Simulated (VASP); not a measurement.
# AlGa7As8 (F-43m) in VASP: further runs

The runs below take AlGa7As8 through single point, with PBEsol.

Everything below comes from runs of VASP 6.6.1. Logs are shortened: lines on timing, memory, paths and dates and some standing lists are left out, and cuts for length are marked.

## Step 1: The cell of the first run

It takes space group F-43m (No. 216, cubic). The conventional cell has a = 11.322 Å, b = 11.322 Å, c = 11.322 Å, α = 90.00°, β = 90.00°, γ = 90.00°. Al (site symmetry -43m) has 4 As at 2.45 Å within 3.2 Å. Ga (site symmetry 2mm) has 4 As at 2.45 Å within 3.2 Å. Ga (site symmetry -43m) has 4 As at 2.45 Å within 3.2 Å. Within 3.2 Å of As (site symmetry 3m) lie 3 Ga at 2.45 Å and 1 Al at 2.45 Å. Within 3.2 Å of As (site symmetry 3m) lie 4 Ga at 2.45 Å.

## Step 2: Single point, PBEsol

INCAR

```
ALGO = Normal
EDIFF = 1E-6
ENCUT = 520
GGA = PS
ISIF = 2
ISMEAR = 0
LASPH = T
LCHARG = T
LELF = T
LREAL = Auto
LVHAR = T
LWAVE = F
NBANDS = 81
NELM = 60
PREC = Accurate
SIGMA = 0.02
```

KPOINTS

```
k-points
0
Gamma
  6 6 6
```

POSCAR

```
AlGa7As8
1.0
   -5.6609690722      5.6609690722      0.0000000000
   -5.6609690722      0.0000000000      5.6609690722
    0.0000000000      5.6609690722      5.6609690722
Al Ga As
1 7 8
Direct
    0.0000000000      0.0000000000      0.0000000000
    0.5001772101     -0.0001772101     -0.0001772101
   -0.0001772101      0.5001772101     -0.0001772101
   -0.0001772101     -0.0001772101      0.5001772101
    0.5001772101      0.5001772101     -0.0001772101
    0.5001772101     -0.0001772101      0.5001772101
   -0.0001772101      0.5001772101      0.5001772101
    0.5000000000      0.5000000000      0.5000000000
    0.8750091989      0.8750091989      0.3749724033
    0.3749877706      0.8750366881      0.3749877706
    0.8750366881      0.3749877706      0.3749877706
    0.8750091989      0.8750091989      0.8750091989
    0.3749877706      0.3749877706      0.3749877706
    0.3749724033      0.8750091989      0.8750091989
    0.8750091989      0.3749724033      0.8750091989
    0.3749877706      0.3749877706      0.8750366881
```

Potentials or basis: VASP PAW PBE potentials, release 64 (Al, Ga_d, As).

Started as:

```sh
$ cat potpaw_PBE.64/Al/POTCAR potpaw_PBE.64/Ga_d/POTCAR potpaw_PBE.64/As/POTCAR > POTCAR
$ mpirun -np 1 vasp_std > vasp.out
```

OUTCAR:

```text
EDIFF = 1E-6
   ENCUT = 520
   GGA = PS
   ISIF = 2
   ISMEAR = 0
   LASPH = T
   LREAL = Auto
   NELM = 60
   PREC = Accurate

 ion  position               nearest neighbor table
   1  0.000  0.000  0.000-  12 2.45   9 2.45  14 2.45  15 2.45
   2  0.500  1.000  1.000-  14 2.45  12 2.45  10 2.45  16 2.45
   3  1.000  0.500  1.000-  15 2.45  12 2.45  11 2.45  16 2.45
   4  1.000  1.000  0.500-   9 2.45  12 2.45  11 2.45  10 2.45
   5  0.500  0.500  1.000-  14 2.45  15 2.45  13 2.45  16 2.45
   6  0.500  1.000  0.500-   9 2.45  14 2.45  13 2.45  10 2.45
[... 8 lines left out ...]
  15  0.875  0.375  0.875-   3 2.45   5 2.45   7 2.45   1 2.45
  16  0.375  0.375  0.875-   8 2.45   2 2.45   3 2.45   5 2.45

  LATTYP: Found a face centered cubic cell.
 ALAT       =    11.3219381444

  Lattice vectors:

 A1 = (  -5.6609690722,   5.6609690722,   0.0000000000)
 A2 = (  -5.6609690722,   0.0000000000,   5.6609690722)
 A3 = (   0.0000000000,   5.6609690722,   5.6609690722)

Analysis of symmetry for initial positions (statically):
=====================================================================
 Subroutine PRICEL returns:
 Original cell was already a primitive cell.

 Routine SETGRP: Setting up the symmetry group for a
 face centered cubic supercell.

 Subroutine GETGRP returns: Found 24 space group operations
 (whereof 24 operations were pure point group operations)
 out of a pool of 48 trial point group operations.

The static configuration has the point symmetry T_d .

Analysis of symmetry for dynamics (positions and initial velocities):
=====================================================================
 Subroutine PRICEL returns:
 Original cell was already a primitive cell.

 Routine SETGRP: Setting up the symmetry group for a
 face centered cubic supercell.

 Subroutine GETGRP returns: Found 24 space group operations
 (whereof 24 operations were pure point group operations)
 out of a pool of 48 trial point group operations.

The dynamic configuration has the point symmetry T_d .

 Subroutine INISYM returns: Found 24 space group operations
 (whereof 24 operations are pure point group operations),
 and found     1 'primitive' translations

----------------------------------------------------------------------------------------

                                     Primitive cell

  volume of cell :     362.8293

  direct lattice vectors                    reciprocal lattice vectors
    -5.660969072  5.660969072  0.000000000    -0.088324100  0.088324100 -0.088324100
    -5.660969072  0.000000000  5.660969072    -0.088324100 -0.088324100  0.088324100
     0.000000000  5.660969072  5.660969072     0.088324100  0.088324100  0.088324100

  length of vectors
     8.005819238  8.005819238  8.005819238     0.152981829  0.152981829  0.152981829

  position of ions in fractional coordinates (direct lattice)
     0.000000000  0.000000000  0.000000000
     0.500177210  0.999822790  0.999822790
     0.999822790  0.500177210  0.999822790
     0.999822790  0.999822790  0.500177210
     0.500177210  0.500177210  0.999822790
     0.500177210  0.999822790  0.500177210
[... 8 lines left out ...]
     0.875009199  0.374972403  0.875009199
     0.374987771  0.374987771  0.875036688

  ion indices of the primitive-cell ions
   primitive index   ion index
                 1           1
                 2           2
                 3           3
                 4           4
                 5           5
                 6           6
[... 8 lines left out ...]
                15          15
                16          16

----------------------------------------------------------------------------------------

 KPOINTS: k-points

Automatic generation of k-mesh.
 Grid dimensions read from file:
 generate k-points for:    6    6    6

 Generating k-lattice:

  Cartesian coordinates                     Fractional coordinates (reciprocal lattice)
    -0.014720683  0.014720683 -0.014720683     0.166666667  0.000000000  0.000000000
    -0.014720683 -0.014720683  0.014720683     0.000000000  0.166666667  0.000000000
     0.014720683  0.014720683  0.014720683     0.000000000  0.000000000  0.166666667

  Length of vectors
     0.025496972  0.025496972  0.025496972

  Shift w.r.t. Gamma in fractional coordinates (k-lattice)
     0.000000000  0.000000000  0.000000000

 Subroutine IBZKPT returns following result:
 ===========================================

 Found     16 irreducible k-points:

 Following reciprocal coordinates:
            Coordinates               Weight
  0.000000  0.000000  0.000000      1.000000
  0.166667  0.000000  0.000000      8.000000
  0.333333  0.000000  0.000000      8.000000
  0.500000  0.000000  0.000000      4.000000
  0.166667  0.166667  0.000000      6.000000
  0.333333  0.166667  0.000000     24.000000
[... 8 lines left out ...]
 -0.333333  0.333333  0.166667     24.000000
 -0.333333  0.500000  0.166667     12.000000
   k-points           NKPTS =     16   k-points in BZ     NKDIM =     16   number of bands    NBANDS=     81
   number of dos      NEDOS =    301   number of ions     NIONS =     16
   total plane-waves  NPLWV = 216000
   dimension x,y,z NGX =    60 NGY =   60 NGZ =   60
   dimension x,y,z NGXF=   120 NGYF=  120 NGZF=  120
   ions per type =               1   7   8
   NGX,Y,Z   is equivalent  to a cutoff of  12.46, 12.46, 12.46 a.u.
   NGXF,Y,Z  is equivalent  to a cutoff of  24.92, 24.92, 24.92 a.u.
 SYSTEM =  unknown system
   PREC   = accura    normal or accurate (medium, high low for compatibility)
   ISTART =      0    job   : 0-new  1-cont  2-samecut
   ICHARG =      2    charge: 1-file 2-atom 10-const
   ISPIN  =      1    spin polarized calculation?
   LNONCOLLINEAR =      F non collinear calculations
   LSORBIT =      F    spin-orbit coupling
   LASPH  =      T    aspherical Exc in radial PAW
   ENCUT  =  520.0 eV  38.22 Ry    6.18 a.u.  14.89 14.89 14.89*2*pi/ulx,y,z
   NELM   =     60;   NELMIN=  2; NELMDL= -5     # of ELM steps
   EDIFF  = 0.1E-05   stopping-criterion for ELM
   LREAL  =      T    real-space projection
   EDIFFG = 0.1E-04   stopping-criterion for IOM
   NSW    =      0    number of steps for IOM
   IBRION =     -1    ionic relax: 0-MD 1-quasi-New 2-CG
   NFREE  =      0    steps in history (QN), initial steepest desc. (CG)
   ISIF   =      2    stress and relaxation
   ISYM   =      2    0-nonsym 1-usesym 2-fastsym
   POTIM  = 0.5000    time-step for ionic-motion
   TEBEG  =    0.0;   TEEND  =   0.0 temperature during run
   PSTRESS=    0.0 pullay stress
   NELECT =     134.0000    total number of electrons
   NUPDOWN=      -1.0000    fix difference up-down
   EMIN   =  10.00;   EMAX   =-10.00  energy-range for DOS
   EFERMI =   0.00;   METHOD = LEGACY
   ISMEAR =     0;   SIGMA  =   0.02  broadening in eV -4-tet -1-fermi 0-gaus
   EFERMI_NEDOS =   21; number of points for ismear=-14 and -15
   IALGO  =     38    algorithm
   IMIX   =      4    mixing-type and parameters
     AMIX     =   0.40;   BMIX     =  1.00
     AMIX_MAG =   1.60;   BMIX_MAG =  1.00
  volume/ion in A,a.u.               =      22.68       153.03
  Fermi-wavevector in a.u.,A,eV,Ry     =   1.174561  2.219599 18.770516  1.379594
  Thomas-Fermi vector in A             =   2.310956
   LORBIT       =      0    0 simple, 1 ext, 2 COOP (PROOUT), +10 PAW based schemes
   GGA     = PS    functional components
   LHFCALC =     F    Hartree Fock is set to
   AEXX    =    0.0000 exact exchange contribution
   IVDW    =     0    specifies the selected vdW correction
   LEPSILON=     F    determine dielectric tensor
   LRPA    =     F    only Hartree local field effects (RPA)
 non-spin polarized calculation
 Gauss-broadening in eV      SIGMA  =   0.02
  energy-cutoff  :      520.00
  volume of cell :      362.83
 maximum number of plane-waves:      9841
   NGX = 29   NGY = 29   NGZ = 29

 number of electron     133.9999946 magnetization

 Free energy of the ion-electron system (eV)
  ---------------------------------------------------
  ext. energy  EPLUGINS =         0.00000000
  ---------------------------------------------------
  free energy    TOTEN  =       -73.69162271 eV

  energy without entropy =      -73.69162271  energy(sigma->0) =      -73.69162271

 E-fermi :   3.8538     XC(G=0):  -9.6862

 val. band max:        3.7669242787   @ k =   0.0000   0.0000   0.0000
 cond. band min:       4.3246432805   @ k =   0.0000   0.0000   0.0000
 fundamental gap:      0.5577190018
 Fermi energy:         3.8538439369

 k-point     1 :       0.0000    0.0000    0.0000
  band No.  band energies     occupation
      1     -11.0469      2.00000
      2     -11.0469      2.00000
      3     -11.0469      2.00000
      4     -11.0267      2.00000
      5     -11.0026      2.00000
      6     -11.0026      2.00000
[... 71 lines left out ...]
     78       5.8917      0.00000
     79       7.5308      0.00000

 k-point     2 :       0.1667    0.0000    0.0000
  band No.  band energies     occupation
      1     -11.0446      2.00000
      2     -11.0445      2.00000
      3     -11.0445      2.00000
      4     -11.0261      2.00000
      5     -11.0031      2.00000
      6     -11.0031      2.00000
[... 71 lines left out ...]
     78       6.2540      0.00000
     79       7.6666      0.00000
[... 1064 lines left out ...]
     78       7.5436      0.00000
     79       7.7233      0.00000

 k-point    16 :      -0.3333    0.5000    0.1667
  band No.  band energies     occupation
      1     -11.0366      2.00000
      2     -11.0348      2.00000
      3     -11.0220      2.00000
      4     -11.0198      2.00000
      5     -11.0111      2.00000
      6     -10.9998      2.00000
[... 71 lines left out ...]
     78       7.7607      0.00000
     79       7.8028      0.00000
 [bands above 79 left out]

------------------------ aborting loop because EDIFF is reached ----------------------------------------

  FORCE on cell =-STRESS in cart. coord.  units (eV):
  Direction    XX          YY          ZZ          XY          YZ          ZX
  --------------------------------------------------------------------------------------
  -------------------------------------------------------------------------------------
  Total        0.3913831      0.3913831      0.3913831      0.0000000      0.0000000     -0.0000000
  in kB        1.7282650      1.7282650      1.7282650      0.0000000      0.0000000     -0.0000000
  external PRESSURE =       1.7282650 kB  Pullay stress =       0.0000000 kB

 VOLUME and BASIS-vectors are now :
 -----------------------------------------------------------------------------
  energy-cutoff  :      520.00
  volume of cell :      362.83
      direct lattice vectors                 reciprocal lattice vectors
    -5.660969072  5.660969072  0.000000000    -0.088324100  0.088324100 -0.088324100
    -5.660969072  0.000000000  5.660969072    -0.088324100 -0.088324100  0.088324100
     0.000000000  5.660969072  5.660969072     0.088324100  0.088324100  0.088324100

 POSITION                                       TOTAL-FORCE (eV/Angst)
 -----------------------------------------------------------------------------------
      0.00000      0.00000      0.00000        -0.000000      0.000000     -0.000000
     -8.49145      8.49145     11.31993        -0.000000      0.000000      0.001606
     -8.49145     11.31993      8.49145        -0.000000      0.001606     -0.000000
    -11.31993      8.49145      8.49145        -0.001606      0.000000     -0.000000
     -5.66298      8.49145      8.49145         0.001606      0.000000     -0.000000
     -8.49145      5.66298      8.49145        -0.000000     -0.001606     -0.000000
[... 8 lines left out ...]
     -7.07611      9.90680      7.07611        -0.005715     -0.005715      0.005715
     -4.24559      7.07635      7.07635        -0.001839     -0.001839     -0.001839
 -----------------------------------------------------------------------------------
    total drift:                                0.000002     -0.000001     -0.000001

  FREE ENERGIE OF THE ION-ELECTRON SYSTEM (eV)
  ---------------------------------------------------
  free  energy   TOTEN  =       -73.6916227107 eV

  energy  without entropy=      -73.6916227107  energy(sigma->0) =      -73.69162271
```

Run time: 7.4 min. Hardware: 1 thread of Intel Xeon 6975P-C (Granite Rapids), shared host; peak memory 0.65 GiB.

What came out:

* Free energy: -73.6916 eV
* Pressure: 0.2 GPa
* Largest force: 0.010 eV/Å
* Band gap on the k mesh: 0.56 eV, direct

Forces in eV/Å, atoms in the order of the input:
```
Al   0.000  0.000  0.000
Ga   0.000  0.000  0.002
Ga   0.000  0.002  0.000
Ga  -0.002  0.000  0.000
Ga   0.002  0.000  0.000
Ga   0.000 -0.002  0.000
Ga   0.000  0.000 -0.002
Ga   0.000  0.000  0.000
As   0.006  0.006  0.006
As   0.002  0.002 -0.002
As   0.002 -0.002  0.002
As   0.006 -0.006 -0.006
As  -0.002  0.002  0.002
As  -0.006  0.006 -0.006
As  -0.006 -0.006  0.006
As  -0.002 -0.002 -0.002
```

Levels at points of the mesh, in eV from the valence-band top:
| k point | band 64 | band 65 | band 66 | band 67 | band 68 | band 69 | band 70 | band 71 |
| --- | --- | --- | --- | --- | --- | --- | --- | --- |
| (0.00, 0.00, 0.00) | -1.08 | 0.00 | 0.00 | 0.00 | 0.56 | 0.95 | 0.95 | 0.95 |
| (0.50, 0.00, 0.00) | -0.68 | -0.68 | -0.62 | -0.62 | 1.43 | 1.56 | 2.04 | 2.04 |
| (0.50, 0.50, 0.00) | -1.20 | -1.18 | -1.18 | -1.15 | 1.92 | 2.01 | 2.66 | 2.72 |

Caveat: the PAW data sets were made with another functional, which shifts forces and pressure a little. Expect the measured gap to be larger: semilocal functionals such as PBEsol lack the derivative discontinuity.

## Step 3: Single point, PBEsol

INCAR

```
SYSTEM = AlGa7As8
  ALGO = Normal
  EDIFF = 1E-6
  ENCUT = 520
  GGA = PS
  ISIF = 2
  ISMEAR = 0
  LASPH = .TRUE.
  LCHARG = .FALSE.
  LREAL = Auto
  LWAVE = .FALSE.
  NBANDS = 81
  NELM = 80
  PREC = Accurate
  SIGMA = 0.02
```

KPOINTS

```
k-points
0
G
  6 6 6
  0 0 0
```

POSCAR is that of step 2.

Potentials or basis: VASP PAW PBE potentials, release 64 (Al, Ga_d, As).

Started as:

```sh
$ cat potpaw_PBE.64/Al/POTCAR potpaw_PBE.64/Ga_d/POTCAR potpaw_PBE.64/As/POTCAR > POTCAR
$ mpirun -np 1 vasp_std > vasp.out
```

Wall time 8.3 min (1 thread of Intel Xeon 6975P-C (Granite Rapids), shared host); peak memory 0.65 GiB.

It converged, with:

```
Free energy            : -73.6916 eV
Pressure               : 0.2 GPa
Largest force          : 0.010 eV/Å
Band gap on the k mesh : 0.56 eV, direct
```

Forces in eV/Å, atoms in the order of the input:
```
Al   0.000  0.000  0.000
Ga   0.000  0.000  0.002
Ga   0.000  0.002  0.000
Ga  -0.002  0.000  0.000
Ga   0.002  0.000  0.000
Ga   0.000 -0.002  0.000
Ga   0.000  0.000 -0.002
Ga   0.000  0.000  0.000
As   0.006  0.006  0.006
As   0.002  0.002 -0.002
As   0.002 -0.002  0.002
As   0.006 -0.006 -0.006
As  -0.002  0.002  0.002
As  -0.006  0.006 -0.006
As  -0.006 -0.006  0.006
As  -0.002 -0.002 -0.002
```

Levels at points of the mesh, in eV from the valence-band top:
```tsv
k point	band 63	band 64	band 65	band 66	band 67	band 68	band 69	band 70	band 71	band 72
(0.00, 0.00, 0.00)	-1.08	-1.08	0.00	0.00	0.00	0.56	0.95	0.95	0.95	1.29
(0.50, 0.00, 0.00)	-1.97	-0.68	-0.68	-0.62	-0.62	1.43	1.56	2.04	2.04	2.16
(0.50, 0.50, 0.00)	-1.62	-1.20	-1.18	-1.18	-1.15	1.92	2.01	2.66	2.72	2.72
```

Caveat: the PAW data sets were made with another functional, which shifts forces and pressure a little. PBEsol gaps usually lie below the measured ones, often by a third to a half.
